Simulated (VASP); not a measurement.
Set up this calculation in VASP 6.6.1, as the native input.

- Task: single point
- Functional: PBE
- Potentials or basis: VASP PAW PBE potentials, release 64 (Li_sv, Nb_sv, O)
- Cutoff: 520 eV
- k mesh: 6 × 6 × 6
- Occupations: gaussian, width 0.05 eV
- Spin: no spin polarisation
- Dipole correction: no
- Further INCAR settings: ALGO = Normal; EDIFF = 1e-06; NBANDS = 45

The structure of LiNbO3 lies in POSCAR:

```
LiNbO3
1.0
    2.6624215741      1.5371498125      4.7932733019
   -2.6624215741      1.5371498125      4.7932733019
    0.0000000000     -3.0742996250      4.7932733019
Li Nb O
2 2 6
Direct
    0.2815913687      0.2815913687      0.2815913687
    0.7815913687      0.7815913687      0.7815913687
    0.0004900497      0.0004900497      0.0004900497
    0.5004900497      0.5004900497      0.5004900497
    0.1104619503      0.3580262714      0.7211003599
    0.7211003599      0.1104619503      0.3580262714
    0.3580262714      0.7211003599      0.1104619503
    0.2211003599      0.8580262714      0.6104619503
    0.8580262714      0.6104619503      0.2211003599
    0.6104619503      0.2211003599      0.8580262714
```

These files were run (other wordings do the same):

INCAR

```
SYSTEM = LiNbO3
PREC = Accurate
ENCUT = 520
EDIFF = 1E-6
ISMEAR = 0
SIGMA = 0.05
LREAL = .False.
LASPH = .True.
NELM = 80
ALGO = Normal
ISIF = 2
LWAVE = .False.
LCHARG = .False.
GGA = PE
NBANDS = 45
```

KPOINTS

```
Automatic mesh
0
Gamma
  6 6 6
  0 0 0
```

Potentials or basis: VASP PAW PBE potentials, release 64 (Li_sv, Nb_sv, O).

Run with:

```bash
$ cat potpaw_PBE.64/Li_sv/POTCAR potpaw_PBE.64/Nb_sv/POTCAR potpaw_PBE.64/O/POTCAR > POTCAR
$ mpirun -np 1 vasp_std > vasp.out
```

It gave:

```
Largest force          : 0.917 eV/Å
Band gap on the k mesh : 3.21 eV (least direct gap 3.23 eV)
```

Run time: 120 s on 1 thread of Intel(R) Xeon(R) 6975P-C (Granite Rapids) (shared host), peak memory 0.33 GiB.
